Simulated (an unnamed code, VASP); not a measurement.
## Co in VASP and in the unnamed code

INCAR

```
  ALGO = Normal
  EDIFF = 1E-6
  ENCUT = 520
  GGA = RE
  ISIF = 2
  ISMEAR = -1
  ISPIN = 2
  LASPH = T
  LCHARG = F
  LMAXMIX = 4
  LORBIT = 11
  LREAL = F
  LWAVE = F
  MAGMOM = 1.714 1.714
  NBANDS = 20
  NELM = 150
  PREC = Accurate
  SIGMA = 0.05
```

File KPOINTS:

```
k-points
0
Gamma
  23 23 13
```

File POSCAR:

```
Co
1.0
    2.4433946942      0.0000000000      0.0000000000
   -1.2216973471      2.1160418766      0.0000000000
    0.0000000000      0.0000000000      3.9450159820
Co
2
Direct
    0.3333333333      0.6666666667      0.2500000000
    0.6666666667      0.3333333333      0.7500000000
```

Input for the unnamed code:

```yaml
crystal:
  lattice:
    - [2.4433956245, 0.0, 0.0]
    - [-1.2216978122, 2.1160426823, 0.0]
    - [0.0, 0.0, 3.9450163563]
  atoms:
    - { symbol: Co, position: [0.3333333333, 0.6666666667, 0.25], spin: 1.714 }
    - { symbol: Co, position: [0.6666666667, 0.3333333333, 0.75], spin: 1.714 }
hamiltonian:
  xc: revpbe
  pseudopotentials:
    kind: paw
    paw:
      Co: "pseudopotentials/Co.paw"
basis:
  ecutwfc: 420
  fft_grid_basis: typed
kpoints:
  mp_grid: { grid: [23, 23, 13], shift: [0, 0, 0] }
magnetization:
  spin_polarized: true
scf:
  occupations: { method: fermi_dirac, width: 0.05 }
output:
  stress: true
```

Alike in both runs: task single point; functional revPBE; k mesh 23 × 23 × 13; occupations fermi-dirac, width 0.05 eV; collinear spin.

```csv
,VASP,unnamed code
version,VASP 6.6.1,unnamed code
potentials or method,"VASP PAW PBE potentials, release 64 (Co)","plane waves (420 eV) with PAW, scalar-relativistic"
plane-wave cutoff (eV),520,420
valence electrons in the cell,18,34
```

|  | VASP | unnamed code | unnamed code less VASP |
| --- | --- | --- | --- |
| pressure (GPa) | 19.0 | 20.1 | +1.06 |
| traceless stress, the component that is largest in VASP (GPa) | 0.32 | 0.41 | +0.088 |
| net moment per atom (μB) | 1.56 | 1.57 | +0.005 |
| size of the moment on the site where the two differ most (μB) | 1.57 | 1.64 | +0.071 |

VASP's potentials were made for PBE, not for revPBE. Site moments also hang on the region over which each program counts them. The functional is the same, so the differences come from potentials, cutoffs and numerics. VASP's potentials hold 18 valence electrons a cell and the unnamed code's 34, so a difference there can come from the potentials and not from the codes.
